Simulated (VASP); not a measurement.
LiNbO3: single point with LDA

LiNbO3:

```
Li Nb O
1.0
     2.51804    1.45379    4.91388
    -2.51804    1.45379    4.91388
     0.00000   -2.90759    4.91388
Li Nb O
2 2 6
Cartesian
  0.0000 0.0000 4.1579
  0.0000 0.0000 11.5287
  0.0000 0.0000 14.7202
  0.0000 0.0000 7.3493
  -0.6560 -1.4001 5.8528
  1.5405 0.1320 5.8528
  -0.8845 1.2681 5.8528
  -1.6335 -0.1856 8.3097
  0.6560 1.5075 8.3097
  0.9775 -1.3218 8.3097
```

| Quantity | Value |
| --- | --- |
| Program | VASP 6.6.1 |
| Task | single point |
| Functional | LDA |
| Potentials or basis | VASP PAW LDA potentials, release 64 (Li_sv, Nb_sv, O) |
| Cutoff | 750 eV |
| k mesh | 6 × 6 × 6 |
| Occupations | gaussian, width 0.05 eV |
| Spin | no spin polarisation |
| Dipole correction | no |
| Further INCAR settings | ALGO = Normal; EDIFF = 1e-06; NBANDS = 45 |

The pressure is -11.6 GPa. The largest force is 0.569 eV/Å and the band gap on the k mesh is 3.13 eV.

Forces on the atoms (eV/Å):
```
Li   0.000  0.000  0.049
Li   0.000  0.000  0.049
Nb   0.000  0.000  0.467
Nb   0.000  0.000  0.467
O    0.314 -0.442 -0.172
O    0.225  0.493 -0.172
O   -0.539 -0.051 -0.172
O    0.539 -0.051 -0.172
O   -0.314 -0.442 -0.172
O   -0.225  0.493 -0.172
```

Stress tensor (GPa, compression positive):
```
 -7.41   0.00   0.00
  0.00  -7.41   0.00
  0.00   0.00 -19.99
```

Levels at points of the mesh, in eV from the valence-band top:
```csv
k point,band 31,band 32,band 33,band 34,band 35,band 36,band 37,band 38
"(0.00, 0.00, 0.00)",-0.61,-0.61,0.00,0.00,3.13,3.13,3.81,4.73
"(0.50, 0.00, 0.00)",-0.43,-0.43,-0.26,-0.26,3.52,3.52,4.34,4.34
"(0.50, 0.50, 0.00)",-0.76,-0.75,-0.49,-0.23,3.24,3.70,4.14,4.23
"(0.50, 0.50, 0.50)",-0.25,-0.25,-0.25,-0.25,4.44,4.44,4.44,4.44
```

Run time: 12 min on 1 thread of Oxide Virtual Turin-like Processor, with other jobs on the host, peak memory 0.4 GiB.

Caveat: the stress differs along the axes, from -20 to -7 GPa. A k mesh can miss the band edges.
